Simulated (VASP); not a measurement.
Write the native input for VASP 6.6.1 that does the following.

```
Task                   : single point
Functional             : PBE
Potentials or basis    : VASP PAW PBE potentials, release 64 (B, P)
Cutoff                 : 420 eV
k mesh                 : 1 × 1 × 1, shifted
Occupations            : gaussian, width 0.01 eV
Spin                   : collinear spin
Fixed moment           : 3 μB
Dipole correction      : no
Further INCAR settings : LREAL = Auto; ALGO = Normal; EDIFF = 1e-06; NBANDS = 88
```

The structure of B15P16 (a cell with a defect) lies in POSCAR:

```
B15P16
1.0
   -4.5480984000      4.5480984000     -4.5480984000
    4.5480984000      4.5480984000      4.5480984000
    4.5480984000     -4.5480984000     -4.5480984000
B P
15 16
Direct
    0.0000000000      0.0000000000      0.0000000000
    0.0000000000      0.2500000000      0.7500000000
    0.0000000000      0.5000000000      0.5000000000
    0.0000000000      0.7500000000      0.2500000000
    0.2500000000      0.0000000000      0.7500000000
    0.2500000000      0.2500000000      0.5000000000
    0.2500000000      0.7500000000      0.0000000000
    0.5000000000      0.0000000000      0.5000000000
    0.5000000000      0.2500000000      0.2500000000
    0.5000000000      0.5000000000      0.0000000000
    0.5000000000      0.7500000000      0.7500000000
    0.7500000000      0.0000000000      0.2500000000
    0.7500000000      0.2500000000      0.0000000000
    0.7500000000      0.5000000000      0.7500000000
    0.7500000000      0.7500000000      0.5000000000
    0.0000000000      0.0000000000      0.7500000000
    0.0000000000      0.2500000000      0.5000000000
    0.0000000000      0.5000000000      0.2500000000
    0.0000000000      0.7500000000      0.0000000000
    0.2500000000      0.0000000000      0.5000000000
    0.2500000000      0.2500000000      0.2500000000
    0.2500000000      0.5000000000      0.0000000000
    0.2500000000      0.7500000000      0.7500000000
    0.5000000000      0.0000000000      0.2500000000
    0.5000000000      0.2500000000      0.0000000000
    0.5000000000      0.5000000000      0.7500000000
    0.5000000000      0.7500000000      0.5000000000
    0.7500000000      0.0000000000      0.0000000000
    0.7500000000      0.2500000000      0.7500000000
    0.7500000000      0.5000000000      0.5000000000
    0.7500000000      0.7500000000      0.2500000000
```

One way to write it, as run:

INCAR

```
  ALGO = Normal
  EDIFF = 1E-6
  ENCUT = 420
  GGA = PE
  GGA_COMPAT = F
  ISIF = 2
  ISMEAR = 0
  ISPIN = 2
  LASPH = T
  LCHARG = F
  LORBIT = 11
  LREAL = Auto
  LWAVE = F
  MAGMOM = 0.02 0.02 0.02 0.02 0.04 0.02 0.02 0.02 0.02 0.02 0.02 0.04 0.02 0.04 0.02 0.02 0.02 0.2 0.02 0.02 0.2 0.2 0.02 0.02 0.02 0.02 0.2 0.02 0.02 0.02 0.02
  NBANDS = 88
  NELM = 200
  NUPDOWN = 3.0
  PREC = Accurate
  SIGMA = 0.01
```

KPOINTS

```
Automatic mesh
0
Gamma
  1 1 1
  0.25 0.25 0.25
```

Potentials or basis: VASP PAW PBE potentials, release 64 (B, P).

Launch:

```console
$ cat potpaw_PBE.64/B/POTCAR potpaw_PBE.64/P/POTCAR > POTCAR
$ mpirun -np 1 vasp_std > vasp.out
```

Results of the run:

```
Pressure                                              : 0.0 GPa
Largest force                                         : 0.552 eV/Å
Net moment                                            : 3.00 μB per cell
Site moments                                          : B +0.02, +0.04 (each value once); P +0.03, +0.26 (each value once) μB
Valence electrons inside the program's atomic spheres : B 1.93, 1.94 (each value once); P 2.56, 2.52 (each value once)
```

Caveat: the k points lie up to 0.98 Å⁻¹ apart, too coarse for converged energies, forces and pressures; the moment is held away from its start; the total moment is fixed, so each spin has its own Fermi level and the state may be an excited one.

It took 3.8 min on 1 thread of Intel(R) Xeon(R) Processor (Emerald Rapids) (shared host), peak memory 0.49 GiB.
